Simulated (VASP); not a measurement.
Here is a VASP 6.6.1 calculation.

INCAR

```
PREC     = Accurate       # precision mode
ENCUT    = 520            # plane-wave cutoff, eV
EDIFF    = 1E-6           # SCF threshold, eV
ISMEAR   = -1             # smearing method
SIGMA    = 0.02           # smearing width, eV
LREAL    = False          # projectors in reciprocal space
LASPH    = True           # aspherical terms in the spheres
NELM     = 100            # most SCF steps
ALGO     = Normal         # electronic algorithm
ISIF     = 2              # what is computed and relaxed
LWAVE    = False          # write WAVECAR
LCHARG   = False          # write CHGCAR
LDIPOL   = True         
IDIPOL   = 3            
DIPOL    = 0.5 0.5 0.295
GGA      = PE             # functional
NBANDS   = 19             # bands
```

KPOINTS

```
regular mesh
0
Gamma
  12 12 1
```

File POSCAR:

```
CrTeS
1.0
    3.2732754280      0.0000000000      0.0000000000
   -1.6366377140      2.8347396743      0.0000000000
    0.0000000000      0.0000000000     30.5502276784
Cr S Te
1 1 1
Direct
    0.3333333333      0.6666666667      0.2996104387
    0.6666666667      0.3333333333      0.3440743433
    0.6666666667      0.3333333333      0.2401056855
```

Potentials or basis: VASP PAW PBE potentials, release 64 (Cr_pv, S, Te).

Launch:

```sh
$ cat potpaw_PBE.64/Cr_pv/POTCAR potpaw_PBE.64/S/POTCAR potpaw_PBE.64/Te/POTCAR > POTCAR
$ mpirun -np 1 vasp_std > vasp.out
```

**Question.** What does it give for the band gap on the k mesh?

**Answer.** 0.26 eV (least direct gap 0.74 eV).

**Question.** Estimate the largest force.

**Answer.** 0.014 eV/Å.

Forces on the atoms (eV/Å):
```
Cr   0.000  0.000  0.006
S    0.000  0.000 -0.014
Te   0.000  0.000  0.008
```

Caveat: spin-orbit coupling is left out, which moves the levels of the heavy elements. Spin polarisation is off, so any magnetic state and its effect on volume and gap are missing.

Cost: the PBE single point behind this (3 atoms in its input) needed 81 s on one MPI rank of Intel Xeon 6975P-C (Granite Rapids). The host was shared, so the time is rough.
